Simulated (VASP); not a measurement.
# MgS (Imm2) in VASP: further runs

MgS is run at these levels: PBEsol; tasks: single point.

All numbers are computed with VASP 6.6.1; they aren't measurements. Logs are shortened: lines on timing, memory, paths and dates and some standing lists are left out, and cuts for length are marked.

### Step 1. The cell of the first run

The structure is orthorhombic, space group Imm2 (No. 44). The conventional cell has a = 3.868 Å, b = 4.131 Å, c = 5.470 Å, α = 90.00°, β = 90.00°, γ = 90.00°. Within 3.2 Å of Mg (site symmetry mm2) lie 4 S at 2.42 to 2.43 Å. S (site symmetry mm2) has 4 Mg at 2.42 to 2.43 Å within 3.2 Å.

### Step 2. Single point, PBEsol

Input file INCAR:

```
  PREC = Accurate
  ENCUT = 600
  EDIFF = 1E-6
  ISMEAR = 0
  SIGMA = 0.02
  LREAL = False
  LASPH = True
  NELM = 120
  ALGO = Normal
  ISIF = 2
  LWAVE = False
  LCHARG = True
  GGA = PS
  LELF = True
  LVHAR = True
  NBANDS = 16
  GGA_COMPAT = False
```

Input file KPOINTS:

```
Automatic mesh
0
Gamma
  6 4 6
```

Input file POSCAR:

```
MgS
1.0
    3.8678741000      0.0000000000      0.0000000000
    0.0000000000      5.4700000000      0.0000000000
    0.0000000000      0.0000000000      4.1310586272
Mg S
2 2
Direct
    0.0000000000     -0.0073205983      0.0000000000
    0.5000000000      0.4926794017      0.5000000000
    0.5000000000      0.2573205983      0.0000000000
    0.0000000000      0.7573205983      0.5000000000
```

Potentials or basis: VASP PAW PBE potentials, release 64 (Mg, S).

Launch:

```console
$ cat potpaw_PBE.64/Mg/POTCAR potpaw_PBE.64/S/POTCAR > POTCAR
$ mpirun -np 1 vasp_std > vasp.out
```

OUTCAR:

```text
PREC = Accurate
   ENCUT = 600
   EDIFF = 1E-6
   ISMEAR = 0
   LREAL = False
   LASPH = True
   NELM = 120
   ISIF = 2
   GGA = PS

 ion  position               nearest neighbor table
   1  0.000  0.993  0.000-   3 2.42   3 2.42   4 2.43   4 2.43
   2  0.500  0.493  0.500-   4 2.42   4 2.42   3 2.43   3 2.43
   3  0.500  0.257  0.000-   1 2.42   1 2.42   2 2.43   2 2.43
   4  0.000  0.757  0.500-   2 2.42   2 2.42   1 2.43   1 2.43

  LATTYP: Found a simple orthorhombic cell.
 ALAT       =     3.8678741000
 B/A-ratio  =     1.0680437161
 C/A-ratio  =     1.4142135598

  Lattice vectors:

 A1 = (  -3.8678741000,   0.0000000000,   0.0000000000)
 A2 = (   0.0000000000,   0.0000000000,   4.1310586272)
 A3 = (   0.0000000000,   5.4700000000,   0.0000000000)

Analysis of symmetry for initial positions (statically):
=====================================================================
 Subroutine PRICEL returns following result:

  LATTYP: Found a body centered orthorhombic cell.
 ALAT       =     3.8678741000
 B/A-ratio  =     1.0680437161
 C/A-ratio  =     1.4142135598

  Lattice vectors:

 A1 = (   1.9339370500,   2.7350000000,   2.0655293136)
 A2 = (  -1.9339370500,   2.7350000000,  -2.0655293136)
 A3 = (  -1.9339370500,  -2.7350000000,   2.0655293136)

   2 primitive cells build up your supercell.

 Routine SETGRP: Setting up the symmetry group for a
 simple orthorhombic supercell.

 Subroutine GETGRP returns: Found  4 space group operations
 (whereof  4 operations were pure point group operations)
 out of a pool of  8 trial point group operations.

The static configuration has the point symmetry C_2v.

Analysis of symmetry for dynamics (positions and initial velocities):
=====================================================================
 Subroutine PRICEL returns following result:

  LATTYP: Found a body centered orthorhombic cell.
 ALAT       =     3.8678741000
 B/A-ratio  =     1.0680437161
 C/A-ratio  =     1.4142135598

  Lattice vectors:

 A1 = (   1.9339370500,   2.7350000000,   2.0655293136)
 A2 = (  -1.9339370500,   2.7350000000,  -2.0655293136)
 A3 = (  -1.9339370500,  -2.7350000000,   2.0655293136)

   2 primitive cells build up your supercell.

 Routine SETGRP: Setting up the symmetry group for a
 simple orthorhombic supercell.

 Subroutine GETGRP returns: Found  4 space group operations
 (whereof  4 operations were pure point group operations)
 out of a pool of  8 trial point group operations.

The dynamic configuration has the point symmetry C_2v.

 Subroutine INISYM returns: Found  4 space group operations
 (whereof  4 operations are pure point group operations),
 and found     2 'primitive' translations

----------------------------------------------------------------------------------------

                                     Primitive cell

  volume of cell :      43.7010

  direct lattice vectors                    reciprocal lattice vectors
     1.933937050  2.735000000  2.065529314     0.000000000  0.182815356  0.242068702
    -1.933937050  2.735000000 -2.065529314    -0.258539956  0.182815356  0.000000000
    -1.933937050 -2.735000000  2.065529314    -0.258539956  0.000000000  0.242068702

  length of vectors
     3.935320681  3.935320681  3.935320681     0.303345861  0.316645485  0.354175331

  position of ions in fractional coordinates (direct lattice)
     0.992679402  0.992679402  0.000000000
     0.257320598  0.757320598  0.500000000

  ion indices of the primitive-cell ions
   primitive index   ion index
                 1           1
                 2           4

----------------------------------------------------------------------------------------

 KPOINTS: Automatic mesh

Automatic generation of k-mesh.
 Grid dimensions read from file:
 generate k-points for:    6    4    6

 Generating k-lattice:

  Cartesian coordinates                     Fractional coordinates (reciprocal lattice)
     0.043089993  0.000000000  0.000000000     0.166666667  0.000000000  0.000000000
     0.000000000  0.045703839  0.000000000     0.000000000  0.250000000  0.000000000
     0.000000000  0.000000000  0.040344784     0.000000000  0.000000000  0.166666667

  Length of vectors
     0.043089993  0.045703839  0.040344784

  Shift w.r.t. Gamma in fractional coordinates (k-lattice)
     0.000000000  0.000000000  0.000000000

 Subroutine IBZKPT returns following result:
 ===========================================

 Found     48 irreducible k-points:

 Following reciprocal coordinates:
            Coordinates               Weight
  0.000000  0.000000  0.000000      1.000000
  0.166667  0.000000  0.000000      2.000000
  0.333333  0.000000  0.000000      2.000000
  0.500000  0.000000  0.000000      1.000000
  0.000000  0.250000  0.000000      2.000000
  0.166667  0.250000  0.000000      4.000000
[... 16 lines left out ...]
  0.333333  0.500000  0.166667      4.000000
  0.500000  0.500000  0.166667      2.000000
 [... further k-points ...]
   k-points           NKPTS =     48   k-points in BZ     NKDIM =     48   number of bands    NBANDS=     16
   number of dos      NEDOS =    301   number of ions     NIONS =      4
   total plane-waves  NPLWV =  55296
   dimension x,y,z NGX =    32 NGY =   48 NGZ =   36
   dimension x,y,z NGXF=    64 NGYF=   96 NGZF=   72
   ions per type =               2   2
   NGX,Y,Z   is equivalent  to a cutoff of  13.75, 14.59, 14.49 a.u.
   NGXF,Y,Z  is equivalent  to a cutoff of  27.51, 29.18, 28.97 a.u.
 SYSTEM =  unknown system
   PREC   = accura    normal or accurate (medium, high low for compatibility)
   ISTART =      0    job   : 0-new  1-cont  2-samecut
   ICHARG =      2    charge: 1-file 2-atom 10-const
   ISPIN  =      1    spin polarized calculation?
   LNONCOLLINEAR =      F non collinear calculations
   LSORBIT =      F    spin-orbit coupling
   LASPH  =      T    aspherical Exc in radial PAW
   ENCUT  =  600.0 eV  44.10 Ry    6.64 a.u.   7.73 10.92  8.25*2*pi/ulx,y,z
   NELM   =    120;   NELMIN=  2; NELMDL= -5     # of ELM steps
   EDIFF  = 0.1E-05   stopping-criterion for ELM
   LREAL  =      F    real-space projection
   EDIFFG = 0.1E-04   stopping-criterion for IOM
   NSW    =      0    number of steps for IOM
   IBRION =     -1    ionic relax: 0-MD 1-quasi-New 2-CG
   NFREE  =      0    steps in history (QN), initial steepest desc. (CG)
   ISIF   =      2    stress and relaxation
   ISYM   =      2    0-nonsym 1-usesym 2-fastsym
   POTIM  = 0.5000    time-step for ionic-motion
   TEBEG  =    0.0;   TEEND  =   0.0 temperature during run
   PSTRESS=    0.0 pullay stress
   NELECT =      16.0000    total number of electrons
   NUPDOWN=      -1.0000    fix difference up-down
   EMIN   =  10.00;   EMAX   =-10.00  energy-range for DOS
   EFERMI =   0.00;   METHOD = LEGACY
   ISMEAR =     0;   SIGMA  =   0.02  broadening in eV -4-tet -1-fermi 0-gaus
   EFERMI_NEDOS =   21; number of points for ismear=-14 and -15
   IALGO  =     38    algorithm
   IMIX   =      4    mixing-type and parameters
     AMIX     =   0.40;   BMIX     =  1.00
     AMIX_MAG =   1.60;   BMIX_MAG =  1.00
  volume/ion in A,a.u.               =      21.85       147.45
  Fermi-wavevector in a.u.,A,eV,Ry     =   0.929554  1.756602 11.756387  0.864070
  Thomas-Fermi vector in A             =   2.055849
   LORBIT       =      0    0 simple, 1 ext, 2 COOP (PROOUT), +10 PAW based schemes
   GGA     = PS    functional components
   LHFCALC =     F    Hartree Fock is set to
   AEXX    =    0.0000 exact exchange contribution
   IVDW    =     0    specifies the selected vdW correction
   LEPSILON=     F    determine dielectric tensor
   LRPA    =     F    only Hartree local field effects (RPA)
 non-spin polarized calculation
 Gauss-broadening in eV      SIGMA  =   0.02
  energy-cutoff  :      600.00
  volume of cell :       87.40
 maximum number of plane-waves:      2944
 NGX is ok and might be reduce to    32

 number of electron      16.0000000 magnetization

 Free energy of the ion-electron system (eV)
  ---------------------------------------------------
  ext. energy  EPLUGINS =         0.00000000
  ---------------------------------------------------
  free energy    TOTEN  =       -17.78627088 eV

  energy without entropy =      -17.78627088  energy(sigma->0) =      -17.78627088

 E-fermi :   1.5762     XC(G=0):  -8.7269

 val. band max:        1.4413661360   @ k =   0.0000   0.0000   0.0000
 cond. band min:       4.6754471306   @ k =   0.0000   0.0000   0.0000
 fundamental gap:      3.2340809946
 Fermi energy:         1.5761802149

 k-point     1 :       0.0000    0.0000    0.0000
  band No.  band energies     occupation
      1     -10.1444      2.00000
      2      -9.1127      2.00000
      3      -1.6049      2.00000
      4      -0.2305      2.00000
      5       0.3635      2.00000
      6       1.0461      2.00000
[... 8 lines left out ...]
     15      11.8723      0.00000
     16      12.3756      0.00000

 k-point     2 :       0.1667    0.0000    0.0000
  band No.  band energies     occupation
      1     -10.0225      2.00000
      2      -9.1051      2.00000
      3      -1.4284      2.00000
      4      -0.2280      2.00000
      5      -0.1058      2.00000
      6       0.6210      2.00000
[... 8 lines left out ...]
     15      10.8311      0.00000
     16      11.8339      0.00000

 k-point     3 :       0.3333    0.0000    0.0000
  band No.  band energies     occupation
      1      -9.7098      2.00000
      2      -9.1489      2.00000
      3      -1.1783      2.00000
      4      -0.7801      2.00000
      5      -0.5849      2.00000
      6       0.2238      2.00000
[... 8 lines left out ...]
     15      10.0634      0.00000
     16      10.3898      0.00000

 k-point     4 :       0.5000    0.0000    0.0000
  band No.  band energies     occupation
      1      -9.3595      2.00000
      2      -9.3595      2.00000
      3      -1.2602      2.00000
      4      -1.2602      2.00000
      5      -0.1114      2.00000
      6      -0.1114      2.00000
[... 8 lines left out ...]
     15       9.5497      0.00000
     16       9.5497      0.00000

 k-point     5 :       0.0000    0.2500    0.0000
  band No.  band energies     occupation
      1     -10.0118      2.00000
      2      -9.2861      2.00000
      3      -1.3254      2.00000
      4      -0.0770      2.00000
      5       0.4979      2.00000
      6       0.5599      2.00000
[... 8 lines left out ...]
     15      10.9475      0.00000
     16      11.5769      0.00000

 k-point     6 :       0.1667    0.2500    0.0000
  band No.  band energies     occupation
      1      -9.9011      2.00000
      2      -9.2541      2.00000
      3      -1.3344      2.00000
      4      -0.0679      2.00000
      5       0.0357      2.00000
      6       0.0979      2.00000
[... 8 lines left out ...]
     15      10.4320      0.00000
     16      11.0020      0.00000
[... 267 lines left out ...]
 k-point    21 :       0.0000    0.5000    0.1667
  band No.  band energies     occupation
      1      -9.6144      2.00000
      2      -9.6144      2.00000
      3      -1.0735      2.00000
      4      -1.0735      2.00000
      5       0.5822      2.00000
      6       0.5822      2.00000
[... 8 lines left out ...]
     15      10.3404      0.00000
     16      10.3404      0.00000

 k-point    22 :       0.1667    0.5000    0.1667
  band No.  band energies     occupation
      1      -9.5386      2.00000
      2      -9.5386      2.00000
      3      -1.0997      2.00000
      4      -1.0997      2.00000
      5       0.1285      2.00000
      6       0.1285      2.00000
[... 8 lines left out ...]
     15      10.2907      0.00000
     16      10.2907      0.00000

 k-point    23 :       0.3333    0.5000    0.1667
  band No.  band energies     occupation
      1      -9.3764      2.00000
      2      -9.3764      2.00000
      3      -1.5245      2.00000
      4      -1.5245      2.00000
      5      -0.0122      2.00000
      6      -0.0122      2.00000
[... 8 lines left out ...]
     15       9.9197      0.00000
     16       9.9197      0.00000

 k-point    24 :       0.5000    0.5000    0.1667
  band No.  band energies     occupation
      1      -9.2892      2.00000
      2      -9.2892      2.00000
      3      -1.8419      2.00000
      4      -1.8419      2.00000
      5       0.1883      2.00000
      6       0.1883      2.00000
[... 8 lines left out ...]
     15      10.2517      0.00000
     16      10.2517      0.00000

 [... further k-points ...]
[... 5 lines left out ...]
  --------------------------------------------------------------------------------------
  -------------------------------------------------------------------------------------
  Total        1.8141346      1.0515082     -0.0385018      0.0000000      0.0000000      0.0000000
  in kB       33.2551617     19.2753485     -0.7057812      0.0000000      0.0000000      0.0000000
  external PRESSURE =      17.2749097 kB  Pullay stress =       0.0000000 kB

 VOLUME and BASIS-vectors are now :
 -----------------------------------------------------------------------------
  energy-cutoff  :      600.00
  volume of cell :       87.40
      direct lattice vectors                 reciprocal lattice vectors
     3.867874100  0.000000000  0.000000000     0.258539956  0.000000000  0.000000000
     0.000000000  5.470000000  0.000000000     0.000000000  0.182815356  0.000000000
     0.000000000  0.000000000  4.131058627     0.000000000  0.000000000  0.242068702

 POSITION                                       TOTAL-FORCE (eV/Angst)
 -----------------------------------------------------------------------------------
      0.00000      5.42996      0.00000         0.000000     -0.000021      0.000000
      1.93394      2.69496      2.06553         0.000000     -0.000021      0.000000
      1.93394      1.40754      0.00000        -0.000000      0.000021     -0.000000
      0.00000      4.14254      2.06553         0.000000      0.000021     -0.000000
 -----------------------------------------------------------------------------------
    total drift:                                0.000000      0.000159      0.000001

  FREE ENERGIE OF THE ION-ELECTRON SYSTEM (eV)
  ---------------------------------------------------
  free  energy   TOTEN  =       -17.7862708773 eV

  energy  without entropy=      -17.7862708773  energy(sigma->0) =      -17.78627088
```

Run time: 38 s. Hardware: 1 thread of Intel Xeon Platinum 8488C (Sapphire Rapids), shared host; peak memory 0.26 GiB.

What came out:

```yaml
Free_energy: -17.7863 eV
Pressure: 1.7 GPa
Band_gap_on_the_k_mesh: 3.23 eV
```

Stress tensor (GPa, compression positive):
```
 3.33  0.00  0.00
 0.00  1.93  0.00
 0.00  0.00 -0.07
```

Caveat: the PAW data sets were made with another functional, which shifts forces and pressure a little. A k mesh can miss the band edges.

### Step 3. Single point, PBEsol

Input file INCAR:

```
SYSTEM = MgS
  ALGO = Normal
  EDIFF = 1E-6
  ENCUT = 600
  GGA = PS
  GGA_COMPAT = .False.
  ISIF = 2
  ISMEAR = 0
  LASPH = .True.
  LCHARG = .False.
  LREAL = .False.
  LWAVE = .False.
  NBANDS = 16
  NELM = 120
  PREC = Accurate
  SIGMA = 0.02
```

Input file KPOINTS:

```
k-points
0
Gamma
  6 4 6
  0 0 0
```

POSCAR is that of step 2.

Potentials or basis: VASP PAW PBE potentials, release 64 (Mg, S).

Launch:

```console
$ cat potpaw_PBE.64/Mg/POTCAR potpaw_PBE.64/S/POTCAR > POTCAR
$ mpirun -np 1 vasp_std > vasp.out
```

Run time: 52 s. Hardware: 1 thread of Intel Xeon (Emerald Rapids), shared host; peak memory 0.26 GiB.

The run converged. Its results:

- Free energy: -17.7863 eV
- Pressure: 1.7 GPa
- Band gap on the k mesh: 3.23 eV

Stress tensor (GPa, compression positive):
```
 3.33  0.00  0.00
 0.00  1.93  0.00
 0.00  0.00 -0.07
```

Levels at points of the mesh, in eV from the valence-band top:
| k point | band 4 | band 5 | band 6 | band 7 | band 8 | band 9 | band 10 | band 11 | band 12 | band 13 |
| --- | --- | --- | --- | --- | --- | --- | --- | --- | --- | --- |
| (0.00, 0.00, 0.00) | -1.67 | -1.08 | -0.40 | -0.14 | 0.00 | 3.23 | 3.35 | 5.33 | 7.35 | 7.85 |
| (0.50, 0.00, 0.00) | -2.70 | -1.55 | -1.55 | -0.82 | -0.82 | 5.83 | 5.83 | 6.55 | 6.55 | 7.92 |
| (0.00, 0.50, 0.00) | -1.99 | -1.11 | -1.11 | -0.59 | -0.59 | 4.90 | 4.90 | 6.33 | 6.33 | 8.48 |
| (0.50, 0.50, 0.00) | -3.44 | -0.79 | -0.79 | -0.48 | -0.48 | 4.75 | 4.75 | 6.90 | 6.90 | 7.59 |
| (0.00, 0.00, 0.50) | -2.74 | -1.66 | -1.66 | -0.42 | -0.42 | 6.20 | 6.20 | 6.67 | 6.67 | 8.07 |
| (0.50, 0.00, 0.50) | -3.20 | -1.23 | -1.23 | -1.21 | -1.21 | 3.50 | 3.50 | 5.48 | 5.48 | 10.81 |
| (0.00, 0.50, 0.50) | -3.57 | -0.42 | -0.42 | -0.40 | -0.40 | 5.08 | 5.08 | 7.56 | 7.56 | 7.62 |
| (0.50, 0.50, 0.50) | -2.60 | -2.15 | -2.15 | -1.62 | -1.62 | 5.35 | 5.35 | 7.87 | 7.87 | 8.15 |

Caveat: the PAW data sets were made with another functional, which shifts forces and pressure a little. A k mesh can miss the band edges.
